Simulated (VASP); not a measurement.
Set up this calculation in VASP 6.6.1, as the native input.

```yaml
Task: single point
Functional: PBEsol
Potentials_or_basis: VASP PAW PBE potentials, release 64 (Ge_d, P)
Cutoff: 520 eV
k_mesh: 2 × 2 × 2
Occupations: fermi-dirac, width 0.1 eV
Spin: no spin polarisation
Dipole_correction: no
Further_INCAR_settings: LREAL = Auto; ALGO = Normal; EDIFF = 1e-06; NBANDS = 128
```

The structure of Ge16P (a cell with a defect) lies in POSCAR:

```
Ge16P
1.0
    0.0000000000      5.6600000000      5.6600000000
    5.6600000000      0.0000000000      5.6600000000
    5.6600000000      5.6600000000      0.0000000000
Ge P
16 1
Direct
   -0.0427296820      0.1026943463     -0.0914929329
    0.1216077739     -0.0365547703      0.1905123675
    0.0121996466     -0.2266342756      0.5839134276
    0.1025883392      0.1432597173      0.5451501767
   -0.0659363958      0.6712367491     -0.0194346290
    0.1361925795      0.6004505300      0.1711925795
   -0.0889045936      0.5358657244      0.5227208481
    0.3024204947      0.4327031802      0.7726855124
    0.4146113074      0.0838515901      0.0436219081
    0.6210777385      0.1025265018      0.1648233216
    0.4980212014      0.0149469965      0.5572084806
    0.6925088339      0.0909010601      0.7081625442
    0.5028356890      0.4741077739     -0.0203445230
    0.5963515901      0.6962809187      0.0661749117
    0.6481537102      0.4244787986      0.3863515901
    0.5285777385      0.6358922261      0.6125706714
    0.0348056537      0.2728975265      0.2030918728
```

The input as run:

INCAR

```
PREC = Accurate
ENCUT = 520
EDIFF = 1E-6
ISMEAR = -1
SIGMA = 0.1
LREAL = Auto
LASPH = True
NELM = 60
ALGO = Normal
ISIF = 2
LWAVE = False
LCHARG = False
GGA = PS
NBANDS = 128
```

KPOINTS

```
regular mesh
0
Gamma
  2 2 2
```

Potentials or basis: VASP PAW PBE potentials, release 64 (Ge_d, P).

The run is started by

```console
$ cat potpaw_PBE.64/Ge_d/POTCAR potpaw_PBE.64/P/POTCAR > POTCAR
$ mpirun -np 1 vasp_std > vasp.out
```

It gave:

```json
{
  "Pressure": "2.0 GPa",
  "Largest force": "2.014 eV/Å",
  "Band gap on the k mesh": "zero (an odd number of electrons rules out a gap without spin polarisation)"
}
```

Caveat: the k points lie up to 0.48 Å⁻¹ apart, too coarse for converged energies and pressures of a metal; the atoms stand as in a frame of molecular dynamics; the PAW data sets were made with another functional, which shifts forces and pressure a little; an odd number of electrons without spin polarisation forces a metal; a magnetic or distorted state may lie lower.

Wall time 19 min on 1 thread of Intel(R) Xeon(R) Processor (Emerald Rapids), on a shared host, peak memory 0.61 GiB.
